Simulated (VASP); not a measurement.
# In3Sb (Immm) in VASP: single point with PBE

Aim: the single point of In3Sb with PBE.

Program: VASP 6.6.1. These are calculated values, not measurements. Logs are shortened: lines on timing, memory, paths and dates and some standing lists are left out, and cuts for length are marked.

**1. The cell of the first run**

It takes space group Immm (No. 71, orthorhombic). The conventional cell has a = 4.836 Å, b = 4.912 Å, c = 9.457 Å, α = 90.00°, β = 90.00°, γ = 90.00°. Within 4.4 Å of In (site symmetry mm2) lie 4 Sb at 3.38 to 3.41 Å and 8 In at 3.39 to 3.45 Å. Within 4.5 Å of In (site symmetry mmm) lie 8 In at 3.39 to 3.40 Å and 4 Sb at 3.45 Å. Sb (site symmetry mmm) has 12 In at 3.38 to 3.45 Å within 4.4 Å.

**2. Single point, PBE**

INCAR reads:

```
SYSTEM = In3Sb
  PREC = Accurate
  ENCUT = 520
  EDIFF = 1E-7
  ISMEAR = 0
  SIGMA = 0.1
  LREAL = .FALSE.
  LASPH = .TRUE.
  NELM = 100
  ALGO = Fast
  ISIF = 2
  LWAVE = .FALSE.
  LCHARG = .FALSE.
  GGA = PE
  NBANDS = 30
```

KPOINTS reads:

```
regular mesh
0
G
  6 6 6
  0 0 0
```

POSCAR reads:

```
In3Sb
1.0
   -2.4180836026      2.4559575264      4.7283209596
    2.4180836026     -2.4559575264      4.7283209596
    2.4180836026      2.4559575264     -4.7283209596
In Sb
3 1
Direct
    0.7492900239      0.2492900239      0.5000000000
    0.2507099761      0.7507099761      0.5000000000
    0.0000000000      0.0000000000      0.0000000000
    0.5000000000      0.5000000000      0.0000000000
```

Potentials or basis: VASP PAW PBE potentials, release 64 (In_d, Sb).

Command:

```bash
> cat potpaw_PBE.64/In_d/POTCAR potpaw_PBE.64/Sb/POTCAR > POTCAR
> mpirun -np 1 vasp_std > vasp.out
```

OUTCAR:

```text
SYSTEM = In3Sb
   PREC = Accurate
   ENCUT = 520
   EDIFF = 1E-7
   ISMEAR = 0
   LREAL = .FALSE.
   LASPH = .TRUE.
   NELM = 100
   ISIF = 2
   GGA = PE

 ion  position               nearest neighbor table
   1  0.749  0.249  0.500-   4 3.38   4 3.38   3 3.39   3 3.39   3 3.40   3 3.40   4 3.41   4 3.41
                             2 3.45   2 3.45   2 3.45   2 3.45
   2  0.251  0.751  0.500-   4 3.38   4 3.38   3 3.39   3 3.39   3 3.40   3 3.40   4 3.41   4 3.41
                             1 3.45   1 3.45   1 3.45   1 3.45
   3  0.000  0.000  0.000-   2 3.39   1 3.39   2 3.39   1 3.39   1 3.40   1 3.40   2 3.40   2 3.40
                             4 3.45   4 3.45   4 3.45   4 3.45
   4  0.500  0.500  0.000-   1 3.38   2 3.38   1 3.38   2 3.38   1 3.41   2 3.41   2 3.41   1 3.41
                             3 3.45   3 3.45   3 3.45   3 3.45

  LATTYP: Found a body centered orthorhombic cell.
 ALAT       =     4.8361672052
 B/A-ratio  =     1.0156627851
 C/A-ratio  =     1.9554001171

  Lattice vectors:

 A1 = (  -2.4180836026,   2.4559575264,   4.7283209596)
 A2 = (   2.4180836026,  -2.4559575264,   4.7283209596)
 A3 = (   2.4180836026,   2.4559575264,  -4.7283209596)

Analysis of symmetry for initial positions (statically):
=====================================================================
 Subroutine PRICEL returns:
 Original cell was already a primitive cell.

 Routine SETGRP: Setting up the symmetry group for a
 body centered orthorhombic supercell.

 Subroutine GETGRP returns: Found  8 space group operations
 (whereof  8 operations were pure point group operations)
 out of a pool of  8 trial point group operations.

The static configuration has the point symmetry D_2h.

Analysis of symmetry for dynamics (positions and initial velocities):
=====================================================================
 Subroutine PRICEL returns:
 Original cell was already a primitive cell.

 Routine SETGRP: Setting up the symmetry group for a
 body centered orthorhombic supercell.

 Subroutine GETGRP returns: Found  8 space group operations
 (whereof  8 operations were pure point group operations)
 out of a pool of  8 trial point group operations.

The dynamic configuration has the point symmetry D_2h.

 Subroutine INISYM returns: Found  8 space group operations
 (whereof  8 operations are pure point group operations),
 and found     1 'primitive' translations

----------------------------------------------------------------------------------------

                                     Primitive cell

  volume of cell :     112.3205

  direct lattice vectors                    reciprocal lattice vectors
    -2.418083603  2.455957526  4.728320960     0.000000000  0.203586583  0.105745783
     2.418083603 -2.455957526  4.728320960     0.206775316  0.000000000  0.105745783
     2.418083603  2.455957526 -4.728320960     0.206775316  0.203586583  0.000000000

  length of vectors
     5.851143032  5.851143032  5.851143032     0.229411567  0.232245994  0.290178441

  position of ions in fractional coordinates (direct lattice)
     0.749290024  0.249290024  0.500000000
     0.250709976  0.750709976  0.500000000
     0.000000000  0.000000000  0.000000000
     0.500000000  0.500000000  0.000000000

  ion indices of the primitive-cell ions
   primitive index   ion index
                 1           1
                 2           2
                 3           3
                 4           4

----------------------------------------------------------------------------------------

 KPOINTS: regular mesh

Automatic generation of k-mesh.
 Grid dimensions read from file:
 generate k-points for:    6    6    6

 Generating k-lattice:

  Cartesian coordinates                     Fractional coordinates (reciprocal lattice)
     0.000000000  0.033931097  0.017624297     0.166666667 -0.000000000  0.000000000
     0.034462553  0.000000000  0.017624297    -0.000000000  0.166666667  0.000000000
     0.034462553  0.033931097  0.000000000    -0.000000000  0.000000000  0.166666667

  Length of vectors
     0.038235261  0.038707666  0.048363074

  Shift w.r.t. Gamma in fractional coordinates (k-lattice)
     0.000000000  0.000000000  0.000000000

 Subroutine IBZKPT returns following result:
 ===========================================

 Found     46 irreducible k-points:

 Following reciprocal coordinates:
            Coordinates               Weight
  0.000000  0.000000  0.000000      1.000000
  0.166667  0.000000  0.000000      4.000000
  0.333333  0.000000 -0.000000      4.000000
  0.500000  0.000000 -0.000000      2.000000
  0.000000  0.166667  0.000000      4.000000
  0.166667  0.166667 -0.000000      8.000000
[... 16 lines left out ...]
 -0.166667  0.166667  0.166667      2.000000
  0.166667  0.333333  0.166667      4.000000
 [... further k-points ...]
   k-points           NKPTS =     46   k-points in BZ     NKDIM =     46   number of bands    NBANDS=     30
   number of dos      NEDOS =    301   number of ions     NIONS =      4
   total plane-waves  NPLWV = 110592
   dimension x,y,z NGX =    48 NGY =   48 NGZ =   48
   dimension x,y,z NGXF=    96 NGYF=   96 NGZF=   96
   ions per type =               3   1
   NGX,Y,Z   is equivalent  to a cutoff of  13.64, 13.64, 13.64 a.u.
   NGXF,Y,Z  is equivalent  to a cutoff of  27.28, 27.28, 27.28 a.u.
 SYSTEM =  In3Sb
   PREC   = accura    normal or accurate (medium, high low for compatibility)
   ISTART =      0    job   : 0-new  1-cont  2-samecut
   ICHARG =      2    charge: 1-file 2-atom 10-const
   ISPIN  =      1    spin polarized calculation?
   LNONCOLLINEAR =      F non collinear calculations
   LSORBIT =      F    spin-orbit coupling
   LASPH  =      T    aspherical Exc in radial PAW
   ENCUT  =  520.0 eV  38.22 Ry    6.18 a.u.  10.88 10.88 10.88*2*pi/ulx,y,z
   NELM   =    100;   NELMIN=  2; NELMDL= -5     # of ELM steps
   EDIFF  = 0.1E-06   stopping-criterion for ELM
   LREAL  =      F    real-space projection
   EDIFFG = 0.1E-05   stopping-criterion for IOM
   NSW    =      0    number of steps for IOM
   IBRION =     -1    ionic relax: 0-MD 1-quasi-New 2-CG
   NFREE  =      0    steps in history (QN), initial steepest desc. (CG)
   ISIF   =      2    stress and relaxation
   ISYM   =      2    0-nonsym 1-usesym 2-fastsym
   POTIM  = 0.5000    time-step for ionic-motion
   TEBEG  =    0.0;   TEEND  =   0.0 temperature during run
   PSTRESS=    0.0 pullay stress
   NELECT =      44.0000    total number of electrons
   NUPDOWN=      -1.0000    fix difference up-down
   EMIN   =  10.00;   EMAX   =-10.00  energy-range for DOS
   EFERMI =   0.00;   METHOD = LEGACY
   ISMEAR =     0;   SIGMA  =   0.10  broadening in eV -4-tet -1-fermi 0-gaus
   EFERMI_NEDOS =   21; number of points for ismear=-14 and -15
   IALGO  =     68    algorithm
   IMIX   =      4    mixing-type and parameters
     AMIX     =   0.40;   BMIX     =  1.00
     AMIX_MAG =   1.60;   BMIX_MAG =  1.00
  volume/ion in A,a.u.               =      28.08       189.49
  Fermi-wavevector in a.u.,A,eV,Ry     =   1.197860  2.263627 19.522569  1.434868
  Thomas-Fermi vector in A             =   2.333764
   LORBIT       =      0    0 simple, 1 ext, 2 COOP (PROOUT), +10 PAW based schemes
   GGA     = PE    functional components
   LHFCALC =     F    Hartree Fock is set to
   AEXX    =    0.0000 exact exchange contribution
   IVDW    =     0    specifies the selected vdW correction
   LEPSILON=     F    determine dielectric tensor
   LRPA    =     F    only Hartree local field effects (RPA)
 non-spin polarized calculation
 RMM-DIIS sequential band-by-band and
 Gauss-broadening in eV      SIGMA  =   0.10
  energy-cutoff  :      520.00
  volume of cell :      112.32
 maximum number of plane-waves:      3040
 NGX is ok and might be reduce to    48
   NGX = 21   NGY = 21   NGZ = 21

 number of electron      43.9999996 magnetization

 Free energy of the ion-electron system (eV)
  ---------------------------------------------------
  ext. energy  EPLUGINS =         0.00000000
  ---------------------------------------------------
  free energy    TOTEN  =       -11.76826531 eV

  energy without entropy =      -11.76187414  energy(sigma->0) =      -11.76506973

 E-fermi :   6.9383     XC(G=0):  -9.9428

 val. band max:        6.9314307329   @ k =   0.3333  -0.1667   0.1667
 cond. band min:       6.9617181263   @ k =   0.5000   0.1667   0.0000
 fundamental gap:      0.0302873934
 Fermi energy:         6.9382670800

 k-point     1 :       0.0000    0.0000    0.0000
  band No.  band energies     occupation
      1      -7.6353      2.00000
      2      -7.5684      2.00000
      3      -7.5369      2.00000
      4      -7.5368      2.00000
      5      -7.5286      2.00000
      6      -7.4823      2.00000
[... 22 lines left out ...]
     29      13.0274      0.00000
     30      13.3725      0.00000

 k-point     2 :       0.1667    0.0000    0.0000
  band No.  band energies     occupation
      1      -7.6126      2.00000
      2      -7.5711      2.00000
      3      -7.5565      2.00000
      4      -7.5387      2.00000
      5      -7.5138      2.00000
      6      -7.4873      2.00000
[... 22 lines left out ...]
     29      14.0397      0.00000
     30      14.2751      0.00000

 k-point     3 :       0.3333    0.0000   -0.0000
  band No.  band energies     occupation
      1      -7.5836      2.00000
      2      -7.5719      2.00000
      3      -7.5517      2.00000
      4      -7.5171      2.00000
      5      -7.4982      2.00000
      6      -7.4553      2.00000
[... 22 lines left out ...]
     29      12.3990      0.00000
     30      12.4439      0.00000

 k-point     4 :       0.5000    0.0000   -0.0000
  band No.  band energies     occupation
      1      -7.5944      2.00000
      2      -7.5619      2.00000
      3      -7.5156      2.00000
      4      -7.4943      2.00000
      5      -7.4553      2.00000
      6      -7.4470      2.00000
[... 22 lines left out ...]
     29      10.9782      0.00000
     30      12.3553      0.00000

 k-point     5 :       0.0000    0.1667    0.0000
  band No.  band energies     occupation
      1      -7.6130      2.00000
      2      -7.5730      2.00000
      3      -7.5504      2.00000
      4      -7.5403      2.00000
      5      -7.5132      2.00000
      6      -7.4910      2.00000
[... 22 lines left out ...]
     29      13.9929      0.00000
     30      14.3242      0.00000
[... 526 lines left out ...]
     29      12.9745      0.00000
     30      13.1598      0.00000

 k-point    22 :       0.3333    0.1667    0.1667
  band No.  band energies     occupation
      1      -7.5812      2.00000
      2      -7.5379      2.00000
      3      -7.5301      2.00000
      4      -7.5300      2.00000
      5      -7.5043      2.00000
      6      -7.4971      2.00000
[... 22 lines left out ...]
     29      13.0637      0.00000
     30      13.4490      0.00000

 k-point    23 :      -0.1667    0.1667    0.1667
  band No.  band energies     occupation
      1      -7.5597      2.00000
      2      -7.5558      2.00000
      3      -7.5507      2.00000
      4      -7.5370      2.00000
      5      -7.4971      2.00000
      6      -7.4776      2.00000
[... 22 lines left out ...]
     29      13.3263      0.00000
     30      13.5563      0.00000

 k-point    24 :       0.1667    0.3333    0.1667
  band No.  band energies     occupation
      1      -7.5792      2.00000
      2      -7.5401      2.00000
      3      -7.5353      2.00000
      4      -7.5260      2.00000
      5      -7.5021      2.00000
      6      -7.4979      2.00000
[... 22 lines left out ...]
     29      13.0261      0.00000
     30      13.6641      0.00000

 [... further k-points ...]
[... 5 lines left out ...]
  --------------------------------------------------------------------------------------
  -------------------------------------------------------------------------------------
  Total        0.0369320     -0.0126780      0.2432112      0.0000000      0.0000000      0.0000000
  in kB        0.5268104     -0.1808438      3.4692449      0.0000000      0.0000000      0.0000000
  external PRESSURE =       1.2717372 kB  Pullay stress =       0.0000000 kB

 VOLUME and BASIS-vectors are now :
 -----------------------------------------------------------------------------
  energy-cutoff  :      520.00
  volume of cell :      112.32
      direct lattice vectors                 reciprocal lattice vectors
    -2.418083603  2.455957526  4.728320960     0.000000000  0.203586583  0.105745783
     2.418083603 -2.455957526  4.728320960     0.206775316  0.000000000  0.105745783
     2.418083603  2.455957526 -4.728320960     0.206775316  0.203586583  0.000000000

 POSITION                                       TOTAL-FORCE (eV/Angst)
 -----------------------------------------------------------------------------------
      0.00000      2.45596      2.35745         0.000000      0.000000     -0.001893
      2.41808     -0.00000      2.37087        -0.000000     -0.000000      0.001893
      0.00000      0.00000      0.00000        -0.000000     -0.000000     -0.000000
      0.00000      0.00000      4.72832        -0.000000     -0.000000     -0.000000
 -----------------------------------------------------------------------------------
    total drift:                               -0.000000     -0.000000      0.000000

  FREE ENERGIE OF THE ION-ELECTRON SYSTEM (eV)
  ---------------------------------------------------
  free  energy   TOTEN  =       -11.7682653083 eV

  energy  without entropy=      -11.7618741445  energy(sigma->0) =      -11.76506973
```

Wall time 3.3 min (1 thread of AMD EPYC 9R45 (Zen 5), shared host); peak memory 0.36 GiB.

What came out:

- Free energy: -11.7683 eV
- Pressure: 0.1 GPa
- Band gap on the k mesh: zero (band 22 reaches 8.55 eV, above the bottom of band 23 at 5.94 eV)

Caveat: spin-orbit coupling is left out, which moves the levels of the heavy elements.
